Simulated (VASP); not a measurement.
# BiB (P1) in VASP: a series of runs

Runs on BiB. Level: r2SCAN. Tasks: single point.

All numbers are computed with VASP 6.6.1; they aren't measurements. Logs are shortened: lines on timing, memory, paths and dates and some standing lists are left out, and cuts for length are marked.

## (1) The cell of the first run

The typed cell holds 16 atoms: a = 7.430 Å, b = 7.430 Å, c = 7.430 Å, α = 60.00°, β = 60.00°, γ = 60.00°.

## (2) Single point, r2SCAN

Contents of POSCAR:

```
BiB
1.0
    0.0000000000      5.2536658547      5.2536658547
    5.2536658547      0.0000000000      5.2536658547
    5.2536658547      5.2536658547      0.0000000000
B Bi
8 8
Direct
    0.0217316828     -0.0028953117      0.0061056414
   -0.0202883097      0.0358922713      0.4720540035
   -0.0156902822      0.5346846521      0.0013340209
   -0.0363299656      0.5082844197      0.5413143086
    0.4841865795      0.0030311216      0.0023830027
    0.5274539867     -0.0541469534      0.4944256205
    0.4638804727      0.4915577183      0.0215809309
    0.4823872645      0.4472885343      0.5407109204
    0.2428622290      0.2494886497      0.2559001728
    0.2529627001      0.2467245797      0.7482861698
    0.2556286481      0.7458577702      0.2483128041
    0.2438991240      0.7510790768      0.7452265919
    0.7517091131      0.2556079007      0.2475329676
    0.7498692549      0.2512777814      0.7507752889
    0.7587372532      0.7440261920      0.2571029520
    0.7491250127      0.7578160869      0.7427294784
```

Contents of INCAR.step1:

```
  ALGO = Normal
  EDIFF = 1E-4
  ENCUT = 520
  GGA = PE
  ISMEAR = -1
  LASPH = True
  LCHARG = False
  LREAL = Auto
  LWAVE = True
  NBANDS = 86
  NELM = 60
  PREC = Accurate
  SIGMA = 0.069
```

Contents of INCAR.step2:

```
  ALGO = Normal
  EDIFF = 1E-7
  ENCUT = 520
  ISIF = 2
  ISMEAR = -1
  ISTART = 1
  LASPH = True
  LCHARG = True
  LELF = True
  LMIXTAU = True
  LREAL = Auto
  LVHAR = True
  LWAVE = False
  METAGGA = R2SCAN
  NBANDS = 86
  NELM = 60
  PREC = Accurate
  SIGMA = 0.069
```

Contents of KPOINTS:

```
k-points
0
Gamma
  2 2 2
```

Potentials or basis: VASP PAW PBE potentials, release 64 (B, Bi_d).

Run with:

```sh
$ cat potpaw_PBE.64/B/POTCAR potpaw_PBE.64/Bi_d/POTCAR > POTCAR
$ cp INCAR.step1 INCAR
$ mpirun -np 1 vasp_std > vasp.out
$ cp INCAR.step2 INCAR
$ mpirun -np 1 vasp_std > vasp.out
```

OUTCAR:

```text
EDIFF = 1E-7
   ENCUT = 520
   ISIF = 2
   ISMEAR = -1
   ISTART = 1
   LASPH = True
   LREAL = Auto
   METAGGA = R2SCAN
   NELM = 60
   PREC = Accurate

 ion  position               nearest neighbor table
   1  0.022  0.997  0.006-  11 2.50  10 2.53  13 2.63  12 2.67  15 2.71  14 2.77
   2  0.980  0.036  0.472-  13 2.38   9 2.52  14 2.61  16 2.68  11 2.71  12 2.83
   3  0.984  0.535  0.001-  15 2.45  12 2.51  16 2.60  13 2.69   9 2.70  10 2.85
   4  0.964  0.508  0.541-  16 2.38  14 2.49  15 2.59  10 2.63  11 2.80   9 2.86
   5  0.484  0.003  0.002-  10 2.55  11 2.55   9 2.63  16 2.65  14 2.70  15 2.78
   6  0.527  0.946  0.494-  15 2.31  16 2.50  12 2.54   9 2.77  13 2.83  10 2.92
   7  0.464  0.492  0.022-   9 2.43  11 2.54  12 2.62  14 2.70  13 2.71  16 2.90
   8  0.482  0.447  0.541-  10 2.26  14 2.54  13 2.58  12 2.70  11 2.75  15 3.01
   9  0.243  0.249  0.256-   7 2.43   2 2.52   5 2.63   3 2.70   6 2.77   4 2.86  15 3.64  13 3.66
                            12 3.67  14 3.67  10 3.69  11 3.71  11 3.72  10 3.74  14 3.76  12 3.76
  10  0.253  0.247  0.748-   8 2.26   1 2.53   5 2.55   4 2.63   3 2.85   6 2.92  16 3.66   9 3.69
                            12 3.70  11 3.71  14 3.71  13 3.71  13 3.72  11 3.72  14 3.72  12 3.73
  11  0.256  0.746  0.248-   1 2.50   7 2.54   5 2.55   2 2.71   8 2.75   4 2.80  13 3.66  15 3.67
                            12 3.67   9 3.71  10 3.71  16 3.71  10 3.72  16 3.72   9 3.72  12 3.76
  12  0.244  0.751  0.745-   3 2.51   6 2.54   7 2.62   1 2.67   8 2.70   2 2.83  16 3.66  11 3.67
                             9 3.67  14 3.69  10 3.70  15 3.71  10 3.73  15 3.73  14 3.74   9 3.76
  13  0.752  0.256  0.248-   2 2.38   8 2.58   1 2.63   3 2.69   7 2.71   6 2.83   9 3.66  11 3.66
                            16 3.69  15 3.69  10 3.71  14 3.71  14 3.72  10 3.72  15 3.74  16 3.74
  14  0.750  0.251  0.751-   4 2.49   8 2.54   2 2.61   7 2.70   5 2.70   1 2.77  15 3.66   9 3.67
                            12 3.69  16 3.70  10 3.71  13 3.71  13 3.72  10 3.72  16 3.73  12 3.74
  15  0.759  0.744  0.257-   6 2.31   3 2.45   4 2.59   1 2.71   5 2.78   8 3.01  16 3.62   9 3.64
                            14 3.66  11 3.67  13 3.69  12 3.71  12 3.73  13 3.74  11 3.76  14 3.77
  16  0.749  0.758  0.743-   4 2.38   6 2.50   3 2.60   5 2.65   2 2.68   7 2.90  15 3.62  10 3.66
                            12 3.66  13 3.69  14 3.70  11 3.71  11 3.72  14 3.73  13 3.74  12 3.77

  LATTYP: Found a face centered cubic cell.
 ALAT       =    10.5073317094

  Lattice vectors:

 A1 = (   0.0000000000,   5.2536658547,   5.2536658547)
 A2 = (   5.2536658547,   0.0000000000,   5.2536658547)
 A3 = (   5.2536658547,   5.2536658547,   0.0000000000)

Analysis of symmetry for initial positions (statically):
=====================================================================
 Subroutine PRICEL returns:
 Original cell was already a primitive cell.

 Routine SETGRP: Setting up the symmetry group for a
 face centered cubic supercell.

[... 143 lines left out ...]
   EFERMI =   0.00;   METHOD = LEGACY
   ISMEAR =    -1;   SIGMA  =   0.07  broadening in eV -4-tet -1-fermi 0-gaus
   EFERMI_NEDOS =   21; number of points for ismear=-14 and -15
   IALGO  =     38    algorithm
   IMIX   =      4    mixing-type and parameters
     AMIX     =   0.40;   BMIX     =  1.00
     AMIX_MAG =   1.60;   BMIX_MAG =  1.00
  volume/ion in A,a.u.               =      18.13       122.32
  Fermi-wavevector in a.u.,A,eV,Ry     =   1.296353  2.449752 22.865007  1.680531
  Thomas-Fermi vector in A             =   2.427815
   LORBIT       =      0    0 simple, 1 ext, 2 COOP (PROOUT), +10 PAW based schemes
   METAGGA = R2SCAN    functional components
   LHFCALC =     F    Hartree Fock is set to
   AEXX    =    0.0000 exact exchange contribution
   IVDW    =     0    specifies the selected vdW correction
   LEPSILON=     F    determine dielectric tensor
   LRPA    =     F    only Hartree local field effects (RPA)
 non-spin polarized calculation
  energy-cutoff  :      520.00
  volume of cell :      290.01
 maximum number of plane-waves:      7848
 NGX is ok and might be reduce to    56

 number of electron     144.0000007 magnetization

 Free energy of the ion-electron system (eV)
  ---------------------------------------------------
  ext. energy  EPLUGINS =         0.00000000
  ---------------------------------------------------
  free energy    TOTEN  =      -505.09546367 eV

  energy without entropy =     -504.97688487  energy(sigma->0) =     -505.03617427

 E-fermi :   8.1760     XC(G=0): -11.7394

 val. band max:        8.1679516573   @ k =   0.5000   0.0000   0.0000
 cond. band min:       8.1869524108   @ k =   0.0000   0.0000   0.0000
 fundamental gap:      0.0190007535
 Fermi energy:         8.1760420381

 k-point     1 :       0.0000    0.0000    0.0000
  band No.  band energies     occupation
      1     -15.5256      2.00000
      2     -15.5034      2.00000
      3     -15.4953      2.00000
      4     -15.4800      2.00000
      5     -15.4706      2.00000
      6     -15.4677      2.00000
[... 685 lines left out ...]
     83      11.7455      0.00000
     84      12.0462      0.00000
 [bands above 84 left out]

------------------------ aborting loop because EDIFF is reached ----------------------------------------

  FORCE on cell =-STRESS in cart. coord.  units (eV):
  Direction    XX          YY          ZZ          XY          YZ          ZX
  --------------------------------------------------------------------------------------
  -------------------------------------------------------------------------------------
  Total        5.7855504      7.3836605      6.7110220      0.7463194      0.4028919      0.2923720
  in kB       31.9622929     40.7910577     37.0750637      4.1230441      2.2257774      1.6152102
  external PRESSURE =      36.6094714 kB  Pullay stress =       0.0000000 kB

 VOLUME and BASIS-vectors are now :
 -----------------------------------------------------------------------------
  energy-cutoff  :      520.00
  volume of cell :      290.01
      direct lattice vectors                 reciprocal lattice vectors
     0.000000000  5.253665855  5.253665855    -0.095171641  0.095171641  0.095171641
     5.253665855  0.000000000  5.253665855     0.095171641 -0.095171641  0.095171641
     5.253665855  5.253665855  0.000000000     0.095171641  0.095171641 -0.095171641

 POSITION                                       TOTAL-FORCE (eV/Angst)
 -----------------------------------------------------------------------------------
      5.27053      0.14625      5.35263        -0.112126     -0.287764      0.138879
      2.66858      7.62709      5.33564        -0.160155      0.851810     -0.004158
      2.81606      5.17824      7.98029        -0.143388      0.272783     -0.159124
      5.51424      7.90668      7.73316        -0.989054      0.046544      0.436457
      0.02844      2.55627      2.55968        -0.166455      0.134657      0.370784
      7.56674      5.36861      7.74026         0.983625     -0.304367      0.344148
[... 8 lines left out ...]
      5.25960      5.33688      7.89502        -0.591468     -0.000752      0.060740
      7.88336      7.83771      7.91697         0.868378     -0.061061     -0.056212
 -----------------------------------------------------------------------------------
    total drift:                                0.008376      0.000087      0.019420

  FREE ENERGIE OF THE ION-ELECTRON SYSTEM (eV)
  ---------------------------------------------------
  free  energy   TOTEN  =      -505.0954636655 eV

  energy  without entropy=     -504.9768848653  energy(sigma->0) =     -505.03617427
```

Wall time 17 min (1 thread of Intel Xeon Platinum 8259CL at 2.50GHz (Skylake/Cascade Lake), shared host); peak memory 0.51 GiB.

What came out:

```
Free energy            : -505.0955 eV
Pressure               : 3.7 GPa
Largest force          : 1.511 eV/Å
Band gap on the k mesh : zero (bands 72 and 73 overlap by 1.35 eV)
```

Forces on the atoms (eV/Å):
```
B   -0.112 -0.288  0.139
B   -0.160  0.852 -0.004
B   -0.143  0.273 -0.159
B   -0.989  0.047  0.436
B   -0.166  0.135  0.371
B    0.984 -0.304  0.344
B   -0.302 -0.046  0.518
B    0.136 -0.072  1.503
Bi  -0.171 -0.109 -0.276
Bi   0.177 -0.081 -1.333
Bi   0.310 -0.080 -0.469
Bi  -0.095  0.446 -0.159
Bi  -0.192 -0.522 -0.318
Bi   0.447 -0.190 -0.597
Bi  -0.591 -0.001  0.061
Bi   0.868 -0.061 -0.056
```

Levels at points of the mesh, in eV from the Fermi level:
```
           k point  band 69  band 70  band 71  band 72  band 73  band 74  band 75  band 76
(0.00, 0.00, 0.00)     0.76     0.79     0.86     0.94     0.96     1.09     1.15     1.38
(0.50, 0.00, 0.00)    -0.68    -0.57    -0.55    -0.48    -0.35    -0.18    -0.01     0.11
(0.00, 0.50, 0.00)    -0.68    -0.62    -0.48    -0.46    -0.33    -0.28     0.03     0.15
(0.00, 0.00, 0.50)    -0.77    -0.66    -0.55    -0.49    -0.41    -0.30     0.30     0.40
(0.50, 0.50, 0.50)    -0.72    -0.64    -0.57    -0.50    -0.37    -0.22     0.17     0.45
(0.50, 0.50, 0.00)    -0.52    -0.33    -0.10     0.02     0.38     0.52     1.13     1.23
(0.00, 0.50, 0.50)    -0.55    -0.36    -0.15     0.18     0.43     0.57     1.05     1.12
(0.50, 0.00, 0.50)    -0.70    -0.23     0.11     0.18     0.33     0.65     1.22     1.30
```

Caveat: the k points lie up to 0.52 Å⁻¹ apart, too coarse for converged energies and pressures of a metal; the atoms stand as in a frame of molecular dynamics; the structure was generated, so it needn't be the stable form of BiB; the PAW data sets were made with another functional, which shifts forces and pressure a little; spin-orbit coupling is left out, which moves the levels of the heavy elements.

## (3) Single point, r2SCAN

Contents of POSCAR:

```
BiB
1.0
    0.0000000000      5.2536658547      5.2536658547
    5.2536658547      0.0000000000      5.2536658547
    5.2536658547      5.2536658547      0.0000000000
B Bi
8 8
Direct
    0.0312742577     -0.0006200432      0.0034129502
   -0.0193913170      0.0428604533      0.4651840386
   -0.0198766924      0.5451952178      0.0041311154
   -0.0382005642      0.5071354124      0.5461675865
    0.4842984062      0.0048375745     -0.0009501937
    0.5316546726     -0.0632038674      0.4943744181
    0.4557203610      0.4897240462      0.0232461491
    0.4858389495      0.4397391391      0.5455365033
    0.2396711239      0.2491308043      0.2584315481
    0.2535157425      0.2448284751      0.7482162187
    0.2576131672      0.7440350430      0.2479452512
    0.2414308475      0.7511958524      0.7434228038
    0.7521469978      0.2579855738      0.2463139141
    0.7491939169      0.2518326320      0.7515488440
    0.7627526399      0.7412029253      0.2599071844
    0.7482628528      0.7615644220      0.7400188949
```

Contents of INCAR.step1:

```
PREC = Accurate
ENCUT = 520
ISMEAR = -1
SIGMA = 0.069
LREAL = Auto
LASPH = True
NELM = 80
NBANDS = 86
GGA = PE
ALGO = Normal
EDIFF = 1E-4
LWAVE = True
LCHARG = False
```

Contents of INCAR.step2:

```
PREC = Accurate
ENCUT = 520
EDIFF = 1E-7
ISMEAR = -1
SIGMA = 0.069
LREAL = Auto
LASPH = True
NELM = 80
ALGO = Normal
ISIF = 2
LWAVE = False
LCHARG = False
METAGGA = R2SCAN
LMIXTAU = True
NBANDS = 86
ISTART = 1
```

Contents of KPOINTS:

```
regular mesh
0
Gamma
  2 2 2
```

Potentials or basis: VASP PAW PBE potentials, release 64 (B, Bi_d).

Run with:

```sh
$ cat potpaw_PBE.64/B/POTCAR potpaw_PBE.64/Bi_d/POTCAR > POTCAR
$ cp INCAR.step1 INCAR
$ mpirun -np 1 vasp_std > vasp.out
$ cp INCAR.step2 INCAR
$ mpirun -np 1 vasp_std > vasp.out
```

Run time: 18 min. Hardware: 1 thread of Intel Xeon Platinum 8259CL at 2.50GHz (Skylake/Cascade Lake), shared host; peak memory 0.52 GiB.

The run converged. Its results:

* Free energy: -504.8580 eV
* Pressure: 4.1 GPa
* Largest force: 1.543 eV/Å
* Band gap on the k mesh: zero (bands 72 and 73 overlap by 1.28 eV)

Forces on the atoms (eV/Å):
```
B   -0.187 -0.386 -0.071
B   -0.108  1.032 -0.230
B   -0.353  0.273 -0.397
B   -1.089  0.035  0.430
B   -0.133  0.167  0.323
B    1.326 -0.432  0.361
B   -0.251 -0.052  0.683
B    0.164 -0.179  1.524
Bi  -0.257 -0.036 -0.188
Bi   0.147 -0.169 -1.216
Bi   0.253 -0.096 -0.405
Bi  -0.052  0.585 -0.006
Bi  -0.186 -0.649 -0.288
Bi   0.452 -0.130 -0.616
Bi  -0.694 -0.008  0.143
Bi   0.968  0.045 -0.047
```

Stress tensor (GPa, compression positive):
```
3.58 0.39 0.04
0.39 4.72 0.31
0.04 0.31 4.13
```

Levels at points of the mesh, in eV from the Fermi level:
| k point | band 70 | band 71 | band 72 | band 73 | band 74 | band 75 | band 76 | band 77 |
| --- | --- | --- | --- | --- | --- | --- | --- | --- |
| (0.00, 0.00, 0.00) | 0.77 | 0.84 | 0.91 | 0.94 | 1.05 | 1.15 | 1.45 | 1.93 |
| (0.50, 0.00, 0.00) | -0.61 | -0.56 | -0.46 | -0.32 | -0.14 | 0.00 | 0.17 | 1.01 |
| (0.00, 0.50, 0.00) | -0.63 | -0.50 | -0.44 | -0.29 | -0.23 | 0.03 | 0.20 | 0.86 |
| (0.00, 0.00, 0.50) | -0.73 | -0.55 | -0.51 | -0.38 | -0.26 | 0.35 | 0.53 | 0.75 |
| (0.50, 0.50, 0.50) | -0.65 | -0.59 | -0.46 | -0.35 | -0.17 | 0.20 | 0.56 | 0.67 |
| (0.50, 0.50, 0.00) | -0.34 | -0.17 | -0.06 | 0.35 | 0.55 | 1.10 | 1.27 | 1.59 |
| (0.00, 0.50, 0.50) | -0.38 | -0.22 | 0.17 | 0.47 | 0.59 | 0.98 | 1.05 | 1.66 |
| (0.50, 0.00, 0.50) | -0.23 | 0.14 | 0.22 | 0.33 | 0.71 | 1.20 | 1.24 | 1.40 |

Caveat: the k points lie up to 0.52 Å⁻¹ apart, too coarse for converged energies and pressures of a metal; the atoms stand as in a frame of molecular dynamics; the structure was generated, so it needn't be the stable form of BiB; the PAW data sets were made with another functional, which shifts forces and pressure a little; spin-orbit coupling is left out, which moves the levels of the heavy elements.

The gap in the log of VASP goes by the Fermi energy; the results here count the filled bands.